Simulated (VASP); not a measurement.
# ScRu3 (Pm-3m) in VASP: notebook

ScRu3 is run at these levels: r2SCAN; tasks: single point.

Program: VASP 6.6.1. These are calculated values, not measurements. Logs are shortened: lines on timing, memory, paths and dates and some standing lists are left out, and cuts for length are marked.

## (1) The cell of the first run

The structure is cubic, space group Pm-3m (No. 221). The conventional cell has a = 3.938 Å, b = 3.938 Å, c = 3.938 Å, α = 90.00°, β = 90.00°, γ = 90.00°. Sc (site symmetry m-3m) has 12 Ru at 2.78 Å within 3.7 Å. Ru (site symmetry 4/mmm) has 4 Sc at 2.78 Å and 8 Ru at 2.78 Å within 3.7 Å.

## (2) Single point, r2SCAN

Input file POSCAR:

```
ScRu3
1.0
    3.9384370000      0.0000000000      0.0000000000
    0.0000000000      3.9384370000      0.0000000000
    0.0000000000      0.0000000000      3.9384370000
Sc Ru
1 3
Direct
    0.0000000000      0.0000000000      0.0000000000
    0.0000000000      0.5000000000      0.5000000000
    0.5000000000      0.0000000000      0.5000000000
    0.5000000000      0.5000000000      0.0000000000
```

Input file INCAR.step1:

```
SYSTEM = ScRu3
PREC     = Accurate       ! precision mode
ENCUT    = 550            ! plane-wave cutoff, eV
ISMEAR   = 1              ! smearing method
SIGMA    = 0.15           ! smearing width, eV
LREAL    = .FALSE.        ! projectors in reciprocal space
LASPH    = .TRUE.         ! aspherical terms in the spheres
NELM     = 120            ! most SCF steps
NBANDS   = 34             ! bands
GGA      = PE             ! functional
ALGO     = Normal         ! electronic algorithm
EDIFF    = 1E-5           ! SCF threshold, eV
LWAVE    = .TRUE.         ! write WAVECAR
LCHARG   = .FALSE.        ! write CHGCAR
GGA_COMPAT= .FALSE.
```

Input file INCAR.step2:

```
SYSTEM = ScRu3
PREC     = Accurate       ! precision mode
ENCUT    = 550            ! plane-wave cutoff, eV
EDIFF    = 1E-6           ! SCF threshold, eV
ISMEAR   = 1              ! smearing method
SIGMA    = 0.15           ! smearing width, eV
LREAL    = .FALSE.        ! projectors in reciprocal space
LASPH    = .TRUE.         ! aspherical terms in the spheres
NELM     = 120            ! most SCF steps
ALGO     = Normal         ! electronic algorithm
ISIF     = 2              ! what is computed and relaxed
LWAVE    = .FALSE.        ! write WAVECAR
LCHARG   = .FALSE.        ! write CHGCAR
METAGGA  = R2SCAN         ! meta-GGA
LMIXTAU  = .TRUE.       
NBANDS   = 34             ! bands
ISTART   = 1            
GGA_COMPAT= .FALSE.
```

Input file KPOINTS:

```
Automatic mesh
0
G
  3 3 3
  0 0 0
```

Potentials or basis: VASP PAW PBE potentials, release 64 (Sc_sv, Ru_pv).

Command:

```console
> cat potpaw_PBE.64/Sc_sv/POTCAR potpaw_PBE.64/Ru_pv/POTCAR > POTCAR
> cp INCAR.step1 INCAR
> mpirun -np 1 vasp_std > vasp.out
> cp INCAR.step2 INCAR
> mpirun -np 1 vasp_std > vasp.out
```

OUTCAR:

```text
SYSTEM = ScRu3
   PREC = Accurate
   ENCUT = 550
   EDIFF = 1E-6
   ISMEAR = 1
   LREAL = .FALSE.
   LASPH = .TRUE.
   NELM = 120
   ISIF = 2
   METAGGA = R2SCAN
   ISTART = 1

 ion  position               nearest neighbor table
   1  0.000  0.000  0.000-   2 2.78   3 2.78   4 2.78   2 2.78   3 2.78   2 2.78   4 2.78   2 2.78
                             3 2.78   4 2.78   3 2.78   4 2.78
   2  0.000  0.500  0.500-   1 2.78   3 2.78   4 2.78   1 2.78   4 2.78   1 2.78   3 2.78   1 2.78
                             3 2.78   4 2.78   4 2.78   3 2.78
   3  0.500  0.000  0.500-   1 2.78   2 2.78   4 2.78   1 2.78   4 2.78   2 2.78   4 2.78   4 2.78
                             1 2.78   2 2.78   1 2.78   2 2.78
   4  0.500  0.500  0.000-   1 2.78   2 2.78   3 2.78   2 2.78   3 2.78   1 2.78   3 2.78   3 2.78
                             1 2.78   2 2.78   2 2.78   1 2.78

  LATTYP: Found a simple cubic cell.
 ALAT       =     3.9384370000

  Lattice vectors:

 A1 = (   3.9384370000,   0.0000000000,   0.0000000000)
 A2 = (   0.0000000000,   3.9384370000,   0.0000000000)
 A3 = (   0.0000000000,   0.0000000000,   3.9384370000)

Analysis of symmetry for initial positions (statically):
=====================================================================
 Subroutine PRICEL returns:
 Original cell was already a primitive cell.

 Routine SETGRP: Setting up the symmetry group for a
 simple cubic supercell.

 Subroutine GETGRP returns: Found 48 space group operations
 (whereof 48 operations were pure point group operations)
 out of a pool of 48 trial point group operations.

The static configuration has the point symmetry O_h .

Analysis of symmetry for dynamics (positions and initial velocities):
=====================================================================
 Subroutine PRICEL returns:
 Original cell was already a primitive cell.

 Routine SETGRP: Setting up the symmetry group for a
 simple cubic supercell.

 Subroutine GETGRP returns: Found 48 space group operations
 (whereof 48 operations were pure point group operations)
 out of a pool of 48 trial point group operations.

The dynamic configuration has the point symmetry O_h .

 Subroutine INISYM returns: Found 48 space group operations
 (whereof 48 operations are pure point group operations),
 and found     1 'primitive' translations

----------------------------------------------------------------------------------------

                                     Primitive cell

  volume of cell :      61.0902

  direct lattice vectors                    reciprocal lattice vectors
     3.938437000  0.000000000  0.000000000     0.253907832  0.000000000  0.000000000
     0.000000000  3.938437000  0.000000000     0.000000000  0.253907832  0.000000000
     0.000000000  0.000000000  3.938437000     0.000000000  0.000000000  0.253907832

  length of vectors
     3.938437000  3.938437000  3.938437000     0.253907832  0.253907832  0.253907832

  position of ions in fractional coordinates (direct lattice)
     0.000000000  0.000000000  0.000000000
     0.000000000  0.500000000  0.500000000
     0.500000000  0.000000000  0.500000000
     0.500000000  0.500000000  0.000000000

  ion indices of the primitive-cell ions
   primitive index   ion index
                 1           1
                 2           2
                 3           3
                 4           4

----------------------------------------------------------------------------------------

 KPOINTS: Automatic mesh

Automatic generation of k-mesh.
 Grid dimensions read from file:
 generate k-points for:    3    3    3

 Generating k-lattice:

  Cartesian coordinates                     Fractional coordinates (reciprocal lattice)
     0.084635944  0.000000000  0.000000000     0.333333333  0.000000000  0.000000000
     0.000000000  0.084635944  0.000000000     0.000000000  0.333333333  0.000000000
     0.000000000  0.000000000  0.084635944     0.000000000  0.000000000  0.333333333

  Length of vectors
     0.084635944  0.084635944  0.084635944

  Shift w.r.t. Gamma in fractional coordinates (k-lattice)
     0.000000000  0.000000000  0.000000000

 Subroutine IBZKPT returns following result:
 ===========================================

 Found      4 irreducible k-points:

 Following reciprocal coordinates:
            Coordinates               Weight
  0.000000  0.000000  0.000000      1.000000
  0.333333  0.000000  0.000000      6.000000
  0.333333  0.333333  0.000000     12.000000
  0.333333  0.333333  0.333333      8.000000
   k-points           NKPTS =      4   k-points in BZ     NKDIM =      4   number of bands    NBANDS=     34
   number of dos      NEDOS =    301   number of ions     NIONS =      4
   total plane-waves  NPLWV =  27000
   dimension x,y,z NGX =    30 NGY =   30 NGZ =   30
   dimension x,y,z NGXF=    60 NGYF=   60 NGZF=   60
   ions per type =               1   3
   NGX,Y,Z   is equivalent  to a cutoff of  12.66, 12.66, 12.66 a.u.
   NGXF,Y,Z  is equivalent  to a cutoff of  25.33, 25.33, 25.33 a.u.
 SYSTEM =  ScRu3
   PREC   = accura    normal or accurate (medium, high low for compatibility)
   ISTART =      1    job   : 0-new  1-cont  2-samecut
   ICHARG =      0    charge: 1-file 2-atom 10-const
   ISPIN  =      1    spin polarized calculation?
   LNONCOLLINEAR =      F non collinear calculations
   LSORBIT =      F    spin-orbit coupling
   LASPH  =      T    aspherical Exc in radial PAW
   ENCUT  =  550.0 eV  40.42 Ry    6.36 a.u.   7.53  7.53  7.53*2*pi/ulx,y,z
   NELM   =    120;   NELMIN=  2; NELMDL=  0     # of ELM steps
   EDIFF  = 0.1E-05   stopping-criterion for ELM
   LREAL  =      F    real-space projection
   EDIFFG = 0.1E-04   stopping-criterion for IOM
   NSW    =      0    number of steps for IOM
   IBRION =     -1    ionic relax: 0-MD 1-quasi-New 2-CG
   NFREE  =      0    steps in history (QN), initial steepest desc. (CG)
   ISIF   =      2    stress and relaxation
   ISYM   =      2    0-nonsym 1-usesym 2-fastsym
   POTIM  = 0.5000    time-step for ionic-motion
   TEBEG  =    0.0;   TEEND  =   0.0 temperature during run
   PSTRESS=    0.0 pullay stress
   NELECT =      53.0000    total number of electrons
   NUPDOWN=      -1.0000    fix difference up-down
   EMIN   =  10.00;   EMAX   =-10.00  energy-range for DOS
   EFERMI =   0.00;   METHOD = LEGACY
   ISMEAR =     1;   SIGMA  =   0.15  broadening in eV -4-tet -1-fermi 0-gaus
   EFERMI_NEDOS =   21; number of points for ismear=-14 and -15
   IALGO  =     38    algorithm
   IMIX   =      4    mixing-type and parameters
     AMIX     =   0.40;   BMIX     =  1.00
     AMIX_MAG =   1.60;   BMIX_MAG =  1.00
  volume/ion in A,a.u.               =      15.27       103.06
  Fermi-wavevector in a.u.,A,eV,Ry     =   1.561383  2.950587 33.169889  2.437918
  Thomas-Fermi vector in A             =   2.664457
   LORBIT       =      0    0 simple, 1 ext, 2 COOP (PROOUT), +10 PAW based schemes
   METAGGA = R2SCAN    functional components
   LHFCALC =     F    Hartree Fock is set to
   AEXX    =    0.0000 exact exchange contribution
   IVDW    =     0    specifies the selected vdW correction
   LEPSILON=     F    determine dielectric tensor
   LRPA    =     F    only Hartree local field effects (RPA)
 non-spin polarized calculation
 Methfessel and Paxton  Order N= 1 SIGMA  =   0.15
  energy-cutoff  :      550.00
  volume of cell :       61.09
 maximum number of plane-waves:      1804
 NGX is ok and might be reduce to    30

 number of electron      52.9999967 magnetization

 Free energy of the ion-electron system (eV)
  ---------------------------------------------------
  ext. energy  EPLUGINS =         0.00000000
  ---------------------------------------------------
  free energy    TOTEN  =       -87.63546160 eV

  energy without entropy =      -87.61337079  energy(sigma->0) =      -87.62809800

 E-fermi :   9.3434     XC(G=0): -14.1032

 val. band max:        9.3372442642   @ k =   0.3333   0.3333   0.3333
 cond. band min:       9.6060979860   @ k =   0.3333   0.3333   0.0000
 fundamental gap:      0.2688537218
 Fermi energy:         9.3433683425

 k-point     1 :       0.0000    0.0000    0.0000
  band No.  band energies     occupation
      1     -40.7403      2.00000
      2     -34.3488      2.00000
      3     -34.3488      2.00000
      4     -34.3488      2.00000
      5     -34.0279      2.00000
      6     -34.0279      2.00000
[... 26 lines left out ...]
     33      14.2426      0.00000
     34      14.2426      0.00000

 k-point     2 :       0.3333    0.0000    0.0000
  band No.  band energies     occupation
      1     -40.7433      2.00000
      2     -34.2787      2.00000
      3     -34.2787      2.00000
      4     -34.2210      2.00000
      5     -34.0567      2.00000
      6     -34.0567      2.00000
[... 26 lines left out ...]
     33      13.6271      0.00000
     34      13.6820      0.00000

 k-point     3 :       0.3333    0.3333    0.0000
  band No.  band energies     occupation
      1     -40.7432      2.00000
      2     -34.3065      2.00000
      3     -34.2064      2.00000
      4     -34.1987      2.00000
      5     -34.1266      2.00000
      6     -34.0629      2.00000
[... 26 lines left out ...]
     33      13.2633      0.00000
     34      13.5386      0.00000

 k-point     4 :       0.3333    0.3333    0.3333
  band No.  band energies     occupation
      1     -40.7398      2.00000
      2     -34.4145      2.00000
      3     -34.2565      2.00000
      4     -34.2565      2.00000
      5     -34.2343      2.00000
      6     -33.9501      2.00000
[... 26 lines left out ...]
     33      13.6805      0.00000
     34      13.6805      0.00000

------------------------ aborting loop because EDIFF is reached ----------------------------------------

  FORCE on cell =-STRESS in cart. coord.  units (eV):
  Direction    XX          YY          ZZ          XY          YZ          ZX
  --------------------------------------------------------------------------------------
  -------------------------------------------------------------------------------------
  Total       -1.6371906     -1.6371906     -1.6371906     -0.0000000      0.0000000     -0.0000000
  in kB      -42.9376339    -42.9376339    -42.9376339     -0.0000000      0.0000000     -0.0000000
  external PRESSURE =     -42.9376339 kB  Pullay stress =       0.0000000 kB

 VOLUME and BASIS-vectors are now :
 -----------------------------------------------------------------------------
  energy-cutoff  :      550.00
  volume of cell :       61.09
      direct lattice vectors                 reciprocal lattice vectors
     3.938437000  0.000000000  0.000000000     0.253907832  0.000000000  0.000000000
     0.000000000  3.938437000  0.000000000     0.000000000  0.253907832  0.000000000
     0.000000000  0.000000000  3.938437000     0.000000000  0.000000000  0.253907832

 POSITION                                       TOTAL-FORCE (eV/Angst)
 -----------------------------------------------------------------------------------
      0.00000      0.00000      0.00000         0.000000      0.000000      0.000000
      0.00000      1.96922      1.96922         0.000000      0.000000      0.000000
      1.96922      0.00000      1.96922         0.000000      0.000000      0.000000
      1.96922      1.96922      0.00000         0.000000      0.000000      0.000000
 -----------------------------------------------------------------------------------
    total drift:                                0.000000      0.000000     -0.000000

  FREE ENERGIE OF THE ION-ELECTRON SYSTEM (eV)
  ---------------------------------------------------
  free  energy   TOTEN  =       -87.6354615978 eV

  energy  without entropy=      -87.6133707932  energy(sigma->0) =      -87.62809800
```

Run time: 67 s. Hardware: 1 thread of Intel Xeon 8481C, shared host; peak memory 0.17 GiB.

What came out:

```
Free energy            : -87.6355 eV
Pressure               : -4.3 GPa
Band gap on the k mesh : zero (an odd number of electrons rules out a gap without spin polarisation)
```

Caveat: the k points lie up to 0.53 Å⁻¹ apart, too coarse for converged energies and pressures of a metal; the PAW data sets were made with another functional, which shifts forces and pressure a little.

## (3) Single point, r2SCAN

POSCAR is that of step 2.

Input file INCAR.step1:

```
PREC = Accurate
ENCUT = 550
ISMEAR = 1
SIGMA = 0.15
LREAL = F
LASPH = T
NELM = 120
NBANDS = 34
GGA = PE
ALGO = Normal
EDIFF = 1E-5
LWAVE = T
LCHARG = F
GGA_COMPAT = F
```

Input file INCAR.step2:

```
PREC = Accurate
ENCUT = 550
EDIFF = 1E-6
ISMEAR = 1
SIGMA = 0.15
LREAL = F
LASPH = T
NELM = 120
ALGO = Normal
ISIF = 2
LWAVE = F
LCHARG = T
METAGGA = R2SCAN
LMIXTAU = T
LELF = T
LVHAR = T
NBANDS = 34
ISTART = 1
GGA_COMPAT = F
```

Input file KPOINTS:

```
Automatic mesh
0
Gamma
  6 6 6
```

Potentials or basis: VASP PAW PBE potentials, release 64 (Sc_sv, Ru_pv).

Command:

```console
> cat potpaw_PBE.64/Sc_sv/POTCAR potpaw_PBE.64/Ru_pv/POTCAR > POTCAR
> cp INCAR.step1 INCAR
> mpirun -np 1 vasp_std > vasp.out
> cp INCAR.step2 INCAR
> mpirun -np 1 vasp_std > vasp.out
```

Run time: 6.7 min. Hardware: 1 thread of Intel Xeon 8481C, shared host; peak memory 0.19 GiB.

It converged, with:

- Free energy: -87.7722 eV
- Pressure: -5.2 GPa
- Band gap on the k mesh: zero (an odd number of electrons rules out a gap without spin polarisation)

Levels at points of the mesh, in eV from the Fermi level:
```tsv
k point	band 23	band 24	band 25	band 26	band 27	band 28	band 29	band 30
(0.00, 0.00, 0.00)	-1.10	0.78	0.78	2.00	2.42	2.42	2.42	4.12
(0.50, 0.00, 0.00)	-1.97	-0.82	-0.50	-0.19	-0.19	0.00	1.06	2.42
(0.50, 0.50, 0.00)	-1.95	-1.48	-0.67	-0.67	-0.65	-0.02	0.16	0.21
(0.50, 0.50, 0.50)	-1.18	-0.52	-0.52	1.15	1.69	1.69	1.69	2.00
```

Caveat: the cell stands under tension; the PAW data sets were made with another functional, which shifts forces and pressure a little.

The gap in the log of VASP goes by the Fermi energy; the results here count the filled bands.